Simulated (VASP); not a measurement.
Input of a VASP 6.6.1 run:

File INCAR:

```
  PREC = Accurate
  ENCUT = 520
  EDIFF = 1E-6
  ISMEAR = 0
  SIGMA = 0.1
  LREAL = False
  LASPH = True
  NELM = 100
  ALGO = Fast
  ISIF = 2
  LWAVE = False
  LCHARG = True
  GGA = PE
  LELF = True
  LVHAR = True
  NBANDS = 20
```

Contents of KPOINTS:

```
Automatic mesh
0
Gamma
  6 6 4
```

File POSCAR:

```
As3P2
1.0
    4.3274252789      0.0000000000      0.0000000000
   -2.1637126395      3.7476602245      0.0000000000
    0.0000000000      0.0000000000      6.1102649163
P As
2 3
Direct
    0.3333333333      0.6666666667      0.2518183481
    0.6666666667      0.3333333333      0.7481816519
    0.0000000000      0.0000000000      0.0000000000
    0.3333333333      0.6666666667      0.6953683118
    0.6666666667      0.3333333333      0.3046316882
```

Potentials or basis: VASP PAW PBE potentials, release 64 (P, As).

Run with:

```bash
$ cat potpaw_PBE.64/P/POTCAR potpaw_PBE.64/As/POTCAR > POTCAR
$ mpirun -np 1 vasp_std > vasp.out
```

Question: What does it give for the pressure?

Answer: 0.2 GPa.

Question: What does it give for the band gap on the k mesh?

Answer: Zero (an odd number of electrons rules out a gap without spin polarisation).

Question: Estimate the largest force.

Answer: 0.030 eV/Å.

Forces in eV/Å, atoms in the order of the input:
```
P    0.000  0.000  0.020
P    0.000  0.000 -0.020
As   0.000  0.000  0.000
As   0.000  0.000 -0.030
As   0.000  0.000  0.030
```

Caveat: an odd number of electrons without spin polarisation forces a metal; a magnetic or distorted state may lie lower.

Cost: the PBE single point behind this (5 atoms in its input) took 73 s on one MPI rank of virtual AMD Turin. The host was shared with other jobs.
